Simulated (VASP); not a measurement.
Runs of VASP 6.6.1 on Sc. The structure is that of space group Im-3m (No. 229), or close to it. The cells are those of the table. This isn't the form of Sc at room conditions, which is hcp.

```tsv
spin	cell	k mesh	cutoff (eV)	smearing	gap on the mesh (eV)	pressure (GPa)	moment (μB)
off	a = 3.320 Å, angles 109.5°, 1 atom	14 × 14 × 14	550	fermi-dirac 0.1 eV	none	-5.0	-
collinear	a = 3.240 Å, angles 109.5°, 1 atom	20 × 20 × 20	520	fermi-dirac 0.05 eV	none	-1.9	0.00
collinear	a = 3.198 Å, angles 109.5°, 1 atom	20 × 20 × 20	520	fermi-dirac 0.05 eV	none	(b)	(a)
off	a = 3.197 Å, angles 109.5°, 1 atom	14 × 14 × 14	550	fermi-dirac 0.1 eV	none	0.2	-
off	a = 3.280 Å, angles 109.5°, 1 atom	14 × 14 × 14	550	fermi-dirac 0.1 eV	none	-3.5	-
off	a = 3.064 Å, angles 109.5°, 1 atom	14 × 14 × 14	550	fermi-dirac 0.1 eV	none	8.7	-
off	a = 3.109 Å, angles 109.5°, 1 atom	14 × 14 × 14	550	fermi-dirac 0.1 eV	none	5.4	-
off	a = 3.239 Å, angles 109.5°, 1 atom	14 × 14 × 14	550	fermi-dirac 0.1 eV	none	-1.8	-
```

Alike in all rows: task single point; level r2SCAN; potentials or basis VASP PAW PBE potentials, release 64 (Sc_sv).

Fill in the values left out.

(a) 0.01; (b) 0.0.

Caveats: the PAW data sets were made with another functional, which shifts forces and pressure a little; the cell stands under tension (at least some runs); the cell stands under pressure (at least some runs).

A gap of «none» marks levels without a gap at the run's occupations.

Timing: 8 timed runs behind this (r2SCAN single point) took 44 s to 8.2 min of wall time each (median 2.4 min), on one MPI rank of various AMD EPYC and Intel Xeon processors. Launch command: `mpirun -np 1 vasp_std > vasp.out`. The hosts were shared with other jobs.
